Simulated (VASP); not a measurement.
# BaH2 (Pnma) in VASP: single point with PBE

Aim: the single point of BaH2 with PBE.

Program: VASP 6.6.1. These are calculated values, not measurements. Logs are shortened: lines on timing, memory, paths and dates and some standing lists are left out, and cuts for length are marked.

**1. The cell of the first run**

The structure is orthorhombic, space group Pnma (No. 62). Conventional cell: a = 6.822 Å, b = 4.158 Å, c = 7.844 Å, α = 90.00°, β = 90.00°, γ = 90.00°. Ba (site symmetry m) has 9 H at 2.60 to 3.01 Å within 3.4 Å. Within 3.9 Å of H (site symmetry m) lie 6 Ba at 2.79 to 3.85 Å and 10 H at 3.08 to 3.58 Å. Within 3.4 Å of H (site symmetry m) lie 4 Ba at 2.60 to 2.64 Å and 8 H at 3.08 to 3.28 Å.

**2. Single point, PBE**

File INCAR:

```
SYSTEM = BaH2
ALGO = Fast ; EDIFF = 1E-6
ENCUT = 520 ; GGA = PE
ISIF = 2 ; ISMEAR = 0
LASPH = .True. ; LCHARG = .False.
LREAL = .False. ; LWAVE = .False.
NBANDS = 36 ; NELM = 100
PREC = Accurate ; SIGMA = 0.02
```

File KPOINTS:

```
k-points
0
Gamma
  4 6 4
  0 0 0
```

File POSCAR:

```
BaH2
1.0
    6.8217757116      0.0000000000      0.0000000000
    0.0000000000      4.1579146253      0.0000000000
    0.0000000000      0.0000000000      7.8440616225
Ba H
4 8
Direct
    0.7610033403      0.2500000000      0.3877087820
    0.2389966597      0.7500000000      0.6122912180
    0.2610033403      0.2500000000      0.1122912180
    0.7389966597      0.7500000000      0.8877087820
    0.5281310234      0.2500000000      0.6804136340
    0.4718689766      0.7500000000      0.3195863660
    0.0281310234      0.2500000000      0.8195863660
    0.9718689766      0.7500000000      0.1804136340
    0.3550798052      0.7500000000      0.9284520773
    0.6449201948      0.2500000000      0.0715479227
    0.8550798052      0.7500000000      0.5715479227
    0.1449201948      0.2500000000      0.4284520773
```

Potentials or basis: VASP PAW PBE potentials, release 64 (Ba_sv, H).

Command:

```
$ cat potpaw_PBE.64/Ba_sv/POTCAR potpaw_PBE.64/H/POTCAR > POTCAR
$ mpirun -np 1 vasp_std > vasp.out
```

OUTCAR:

```text
SYSTEM = BaH2
   EDIFF = 1E-6
   ENCUT = 520
   GGA = PE
   ISIF = 2
   ISMEAR = 0
   LASPH = .True.
   LREAL = .False.
   NELM = 100
   PREC = Accurate

 ion  position               nearest neighbor table
   1  0.761  0.250  0.388-  10 2.60  11 2.61  11 2.61  12 2.64   5 2.79   3 4.04   3 4.04   2 4.25
                             2 4.25   4 4.44   4 4.44   4 4.44   4 4.44   2 4.48   2 4.48
   2  0.239  0.750  0.612-   9 2.60  12 2.61  12 2.61  11 2.64   6 2.79   4 4.04   4 4.04   1 4.25
                             1 4.25   3 4.44   3 4.44   3 4.44   3 4.44   1 4.48   1 4.48
   3  0.261  0.250  0.112-  12 2.60   9 2.61   9 2.61  10 2.64   7 2.79   1 4.04   1 4.04   4 4.25
                             4 4.25   2 4.44   2 4.44   2 4.44   2 4.44   4 4.48   4 4.48
   4  0.739  0.750  0.888-  11 2.60  10 2.61  10 2.61   9 2.64   8 2.79   2 4.04   2 4.04   3 4.25
                             3 4.25   1 4.44   1 4.44   1 4.44   1 4.44   3 4.48   3 4.48
   5  0.528  0.250  0.680-   1 2.79
   6  0.472  0.750  0.320-   2 2.79
   7  0.028  0.250  0.820-   3 2.79
   8  0.972  0.750  0.180-   4 2.79
   9  0.355  0.750  0.928-   2 2.60   3 2.61   3 2.61   4 2.64
  10  0.645  0.250  0.072-   1 2.60   4 2.61   4 2.61   3 2.64
  11  0.855  0.750  0.572-   4 2.60   1 2.61   1 2.61   2 2.64
  12  0.145  0.250  0.428-   3 2.60   2 2.61   2 2.61   1 2.64

  LATTYP: Found a simple orthorhombic cell.
 ALAT       =     4.1579146253
 B/A-ratio  =     1.6406723866
 C/A-ratio  =     1.8865374423

  Lattice vectors:

 A1 = (   0.0000000000,  -4.1579146253,   0.0000000000)
 A2 = (   6.8217757116,   0.0000000000,   0.0000000000)
 A3 = (   0.0000000000,   0.0000000000,   7.8440616225)

Analysis of symmetry for initial positions (statically):
=====================================================================
 Subroutine PRICEL returns:
 Original cell was already a primitive cell.

 Routine SETGRP: Setting up the symmetry group for a
 simple orthorhombic supercell.

 Subroutine GETGRP returns: Found  8 space group operations
 (whereof  2 operations were pure point group operations)
 out of a pool of  8 trial point group operations.

The static configuration has the point symmetry S_2 .
 The point group associated with its full space group is D_2h.

Analysis of symmetry for dynamics (positions and initial velocities):
=====================================================================
 Subroutine PRICEL returns:
 Original cell was already a primitive cell.

 Routine SETGRP: Setting up the symmetry group for a
 simple orthorhombic supercell.

 Subroutine GETGRP returns: Found  8 space group operations
 (whereof  2 operations were pure point group operations)
 out of a pool of  8 trial point group operations.

The dynamic configuration has the point symmetry S_2 .
 The point group associated with its full space group is D_2h.

 Subroutine INISYM returns: Found  8 space group operations
 (whereof  2 operations are pure point group operations),
 and found     1 'primitive' translations

----------------------------------------------------------------------------------------

                                     Primitive cell

  volume of cell :     222.4918

  direct lattice vectors                    reciprocal lattice vectors
     6.821775712  0.000000000  0.000000000     0.146589399  0.000000000  0.000000000
     0.000000000  4.157914625  0.000000000     0.000000000  0.240505179  0.000000000
     0.000000000  0.000000000  7.844061622     0.000000000  0.000000000  0.127484975

  length of vectors
     6.821775712  4.157914625  7.844061622     0.146589399  0.240505179  0.127484975

  position of ions in fractional coordinates (direct lattice)
     0.761003340  0.250000000  0.387708782
     0.238996660  0.750000000  0.612291218
     0.261003340  0.250000000  0.112291218
     0.738996660  0.750000000  0.887708782
     0.528131023  0.250000000  0.680413634
     0.471868977  0.750000000  0.319586366
     0.028131023  0.250000000  0.819586366
     0.971868977  0.750000000  0.180413634
     0.355079805  0.750000000  0.928452077
     0.644920195  0.250000000  0.071547923
     0.855079805  0.750000000  0.571547923
     0.144920195  0.250000000  0.428452077

  ion indices of the primitive-cell ions
   primitive index   ion index
                 1           1
                 2           2
                 3           3
                 4           4
                 5           5
                 6           6
                 7           7
                 8           8
                 9           9
                10          10
                11          11
                12          12

----------------------------------------------------------------------------------------

 KPOINTS: k-points

Automatic generation of k-mesh.
 Grid dimensions read from file:
 generate k-points for:    4    6    4

 Generating k-lattice:

  Cartesian coordinates                     Fractional coordinates (reciprocal lattice)
     0.036647350  0.000000000  0.000000000     0.250000000  0.000000000  0.000000000
     0.000000000  0.040084196  0.000000000     0.000000000  0.166666667  0.000000000
     0.000000000  0.000000000  0.031871244     0.000000000  0.000000000  0.250000000

  Length of vectors
     0.036647350  0.040084196  0.031871244

  Shift w.r.t. Gamma in fractional coordinates (k-lattice)
     0.000000000  0.000000000  0.000000000

 Subroutine IBZKPT returns following result:
 ===========================================

 Found     36 irreducible k-points:

 Following reciprocal coordinates:
            Coordinates               Weight
  0.000000  0.000000  0.000000      1.000000
  0.250000  0.000000  0.000000      2.000000
  0.500000  0.000000  0.000000      1.000000
  0.000000  0.166667  0.000000      2.000000
  0.250000  0.166667  0.000000      4.000000
  0.500000  0.166667  0.000000      2.000000
[... 16 lines left out ...]
  0.250000  0.500000  0.250000      4.000000
  0.500000  0.500000  0.250000      2.000000
 [... further k-points ...]
   k-points           NKPTS =     36   k-points in BZ     NKDIM =     36   number of bands    NBANDS=     36
   number of dos      NEDOS =    301   number of ions     NIONS =     12
   total plane-waves  NPLWV = 103680
   dimension x,y,z NGX =    54 NGY =   32 NGZ =   60
   dimension x,y,z NGXF=   108 NGYF=   64 NGZF=  120
   ions per type =               4   8
   NGX,Y,Z   is equivalent  to a cutoff of  13.16, 12.79, 12.72 a.u.
   NGXF,Y,Z  is equivalent  to a cutoff of  26.32, 25.59, 25.43 a.u.
 SYSTEM =  BaH2
   PREC   = accura    normal or accurate (medium, high low for compatibility)
   ISTART =      0    job   : 0-new  1-cont  2-samecut
   ICHARG =      2    charge: 1-file 2-atom 10-const
   ISPIN  =      1    spin polarized calculation?
   LNONCOLLINEAR =      F non collinear calculations
   LSORBIT =      F    spin-orbit coupling
   LASPH  =      T    aspherical Exc in radial PAW
   ENCUT  =  520.0 eV  38.22 Ry    6.18 a.u.  12.68  7.73 14.58*2*pi/ulx,y,z
   NELM   =    100;   NELMIN=  2; NELMDL= -5     # of ELM steps
   EDIFF  = 0.1E-05   stopping-criterion for ELM
   LREAL  =      F    real-space projection
   EDIFFG = 0.1E-04   stopping-criterion for IOM
   NSW    =      0    number of steps for IOM
   IBRION =     -1    ionic relax: 0-MD 1-quasi-New 2-CG
   NFREE  =      0    steps in history (QN), initial steepest desc. (CG)
   ISIF   =      2    stress and relaxation
   ISYM   =      2    0-nonsym 1-usesym 2-fastsym
   POTIM  = 0.5000    time-step for ionic-motion
   TEBEG  =    0.0;   TEEND  =   0.0 temperature during run
   PSTRESS=    0.0 pullay stress
   NELECT =      48.0000    total number of electrons
   NUPDOWN=      -1.0000    fix difference up-down
   EMIN   =  10.00;   EMAX   =-10.00  energy-range for DOS
   EFERMI =   0.00;   METHOD = LEGACY
   ISMEAR =     0;   SIGMA  =   0.02  broadening in eV -4-tet -1-fermi 0-gaus
   EFERMI_NEDOS =   21; number of points for ismear=-14 and -15
   IALGO  =     68    algorithm
   IMIX   =      4    mixing-type and parameters
     AMIX     =   0.40;   BMIX     =  1.00
     AMIX_MAG =   1.60;   BMIX_MAG =  1.00
  volume/ion in A,a.u.               =      18.54       125.12
  Fermi-wavevector in a.u.,A,eV,Ry     =   0.981862  1.855451 13.116745  0.964054
  Thomas-Fermi vector in A             =   2.112901
   LORBIT       =      0    0 simple, 1 ext, 2 COOP (PROOUT), +10 PAW based schemes
   GGA     = PE    functional components
   LHFCALC =     F    Hartree Fock is set to
   AEXX    =    0.0000 exact exchange contribution
   IVDW    =     0    specifies the selected vdW correction
   LEPSILON=     F    determine dielectric tensor
   LRPA    =     F    only Hartree local field effects (RPA)
 non-spin polarized calculation
 RMM-DIIS sequential band-by-band and
 Gauss-broadening in eV      SIGMA  =   0.02
  energy-cutoff  :      520.00
  volume of cell :      222.49
 maximum number of plane-waves:      6022
 NGX is ok and might be reduce to    54
   NGX = 25   NGY = 15   NGZ = 29

 number of electron      48.0000000 magnetization

 Free energy of the ion-electron system (eV)
  ---------------------------------------------------
  ext. energy  EPLUGINS =         0.00000000
  ---------------------------------------------------
  free energy    TOTEN  =       -40.58751472 eV

  energy without entropy =      -40.58751472  energy(sigma->0) =      -40.58751472

 E-fermi :   0.0570     XC(G=0):  -8.3278

 val. band max:       -0.0916892461   @ k =   0.2500   0.0000   0.0000
 cond. band min:       2.7779725924   @ k =   0.5000   0.3333   0.0000
 fundamental gap:      2.8696618385
 Fermi energy:         0.0569988295

 k-point     1 :       0.0000    0.0000    0.0000
  band No.  band energies     occupation
      1     -26.1700      2.00000
      2     -26.0944      2.00000
      3     -26.0871      2.00000
      4     -26.0780      2.00000
      5     -11.8995      2.00000
      6     -11.6856      2.00000
[... 28 lines left out ...]
     35       5.8622      0.00000
     36       5.9299      0.00000
[... 866 lines left out ...]
      6     -11.7607      2.00000
[... 28 lines left out ...]
     35       6.0216      0.00000
     36       6.0216      0.00000

 [... further k-points ...]
[... 5 lines left out ...]
  --------------------------------------------------------------------------------------
  -------------------------------------------------------------------------------------
  Total        0.5647772      0.5571549      0.5854195      0.0000000      0.0000000      0.0000000
  in kB        4.0669958      4.0121075      4.2156423      0.0000000      0.0000000      0.0000000
  external PRESSURE =       4.0982485 kB  Pullay stress =       0.0000000 kB

 VOLUME and BASIS-vectors are now :
 -----------------------------------------------------------------------------
  energy-cutoff  :      520.00
  volume of cell :      222.49
      direct lattice vectors                 reciprocal lattice vectors
     6.821775712  0.000000000  0.000000000     0.146589399  0.000000000  0.000000000
     0.000000000  4.157914625  0.000000000     0.000000000  0.240505179  0.000000000
     0.000000000  0.000000000  7.844061622     0.000000000  0.000000000  0.127484975

 POSITION                                       TOTAL-FORCE (eV/Angst)
 -----------------------------------------------------------------------------------
      5.19139      1.03948      3.04121        -0.013972      0.000000     -0.007288
      1.63038      3.11844      4.80285         0.013972     -0.000000      0.007288
      1.78051      1.03948      0.88082        -0.013972      0.000000      0.007288
      5.04127      3.11844      6.96324         0.013972      0.000000     -0.007288
      3.60279      1.03948      5.33721         0.001851      0.000000      0.002826
      3.21898      3.11844      2.50686        -0.001851      0.000000     -0.002826
      0.19190      1.03948      6.42889         0.001851      0.000000     -0.002826
      6.62987      3.11844      1.41518        -0.001851      0.000000      0.002826
      2.42227      3.11844      7.28284        -0.000771     -0.000000     -0.001359
      4.39950      1.03948      0.56123         0.000771      0.000000      0.001359
      5.83316      3.11844      4.48326        -0.000771      0.000000      0.001359
      0.98861      1.03948      3.36080         0.000771     -0.000000     -0.001359
 -----------------------------------------------------------------------------------
    total drift:                                0.000000     -0.000000     -0.000000

  FREE ENERGIE OF THE ION-ELECTRON SYSTEM (eV)
  ---------------------------------------------------
  free  energy   TOTEN  =       -40.5875147234 eV

  energy  without entropy=      -40.5875147234  energy(sigma->0) =      -40.58751472
```

Wall time 6.8 min (1 thread of Intel Xeon Platinum 8259CL at 2.50GHz (Skylake/Cascade Lake), shared host); peak memory 0.44 GiB.

What came out:

```yaml
Free_energy: -40.5875 eV
Pressure: 0.4 GPa
Largest_force: 0.016 eV/Å
Band_gap_on_the_k_mesh: 2.87 eV (least direct gap 3.40 eV)
```

Forces in eV/Å, atoms in the order of the input:
```
Ba  -0.014  0.000 -0.007
Ba   0.014  0.000  0.007
Ba  -0.014  0.000  0.007
Ba   0.014  0.000 -0.007
H    0.002  0.000  0.003
H   -0.002  0.000 -0.003
H    0.002  0.000 -0.003
H   -0.002  0.000  0.003
H   -0.001  0.000 -0.001
H    0.001  0.000  0.001
H   -0.001  0.000  0.001
H    0.001  0.000 -0.001
```

Levels at points of the mesh, in eV from the valence-band top:
| k point | band 22 | band 23 | band 24 | band 25 | band 26 | band 27 |
| --- | --- | --- | --- | --- | --- | --- |
| (0.00, 0.00, 0.00) | -0.59 | -0.24 | -0.01 | 3.56 | 3.95 | 4.12 |
| (0.50, 0.00, 0.00) | -0.58 | -0.08 | -0.08 | 3.38 | 3.38 | 3.88 |
| (0.00, 0.50, 0.00) | -0.86 | -0.85 | -0.85 | 3.40 | 3.40 | 3.69 |
| (0.50, 0.50, 0.00) | -0.73 | -0.73 | -0.73 | 3.23 | 3.23 | 3.23 |
| (0.00, 0.00, 0.50) | -0.50 | -0.29 | -0.29 | 3.39 | 3.39 | 3.78 |
| (0.50, 0.00, 0.50) | -0.67 | -0.33 | -0.33 | 3.39 | 3.39 | 3.48 |
| (0.00, 0.50, 0.50) | -1.14 | -0.51 | -0.51 | 3.57 | 3.57 | 4.33 |
| (0.50, 0.50, 0.50) | -0.62 | -0.62 | -0.62 | 3.50 | 3.50 | 3.50 |

Caveat: spin-orbit coupling is left out, which moves the levels of the heavy elements.
